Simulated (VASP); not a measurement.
The system is InGaN.

```
In Ga N
1.0
     4.21125    0.00000    0.00000
    -2.10562    3.64705    0.00000
     0.00000    0.00000    3.79896
In Ga N
1 1 1
Cartesian
  0.0000 2.4314 1.8995
  0.0000 0.0000 1.8995
  2.1056 1.2157 0.0000
```

The cell was generated, and may not be a known phase.

| Property | Result |
| --- | --- |
| Program | VASP 6.6.1 |
| Task | relaxation of cell and atoms |
| Functional | PBE |
| Potentials or basis | VASP PAW PBE potentials, release 64 (In_d, Ga_d, N) |
| Cutoff | 600 eV |
| k mesh | 6 × 6 × 4 |
| Occupations | gaussian, width 0.1 eV |
| Spin | collinear spin, ferromagnetic start |
| Starting moments | [0.0, 0.0, 1.0] μB |

At the start: pressure 5.0 GPa; volume 19.45 Å³/atom.

Question: How do energy, volume and symmetry change on relaxing?

Answer: Over 7 steps the energy falls by 241.2 meV/atom and the volume is 18.37 Å³/atom (-5.6 %); space group P-6m2 (No. 187, to 0.1 Å) before and after; moment 1.07 μB per cell.

The path:
```csv
step,energy change (eV),largest force (eV/Å),pressure (GPa),volume (Å³)
1,0.0000,0.0000,5.02,58.35
2,-0.4700,0.0000,-2.32,63.31
3,-0.4920,0.0000,-4.79,66.39
4,-0.5038,0.0000,-3.96,65.11
5,-0.6347,0.0000,-2.85,60.89
6,-0.7235,0.0000,-0.11,55.52
7,-0.7237,0.0000,0.26,55.11
```

Final structure:
```cif
data_structure
_symmetry_space_group_name_H-M 'P 1'
_symmetry_Int_Tables_number 1
_cell_length_a 4.5852
_cell_length_b 4.5852
_cell_length_c 3.0265
_cell_angle_alpha 90.000
_cell_angle_beta 90.000
_cell_angle_gamma 120.000
_cell_volume 55.11
loop_
_atom_site_label
_atom_site_type_symbol
_atom_site_fract_x
_atom_site_fract_y
_atom_site_fract_z
_atom_site_occupancy
In1 In 0.33333 0.66667 0.50000 1
Ga1 Ga 0.00000 0.00000 0.50000 1
N1 N 0.66667 0.33333 0.00000 1
```

Caveat: the k points lie up to 0.52 Å⁻¹ apart in the final cell; a cell axis changed by over 15 % at a fixed basis, so the end point is rough.

Timing: the PBE cell relaxation behind this (3 atoms in its input) needed 3.4 min of wall time on one MPI rank of AMD EPYC 9R45 (Zen 5). Launch command: `mpirun -np 1 vasp_std > vasp.out`. The host was shared with other jobs, which can slow a run.
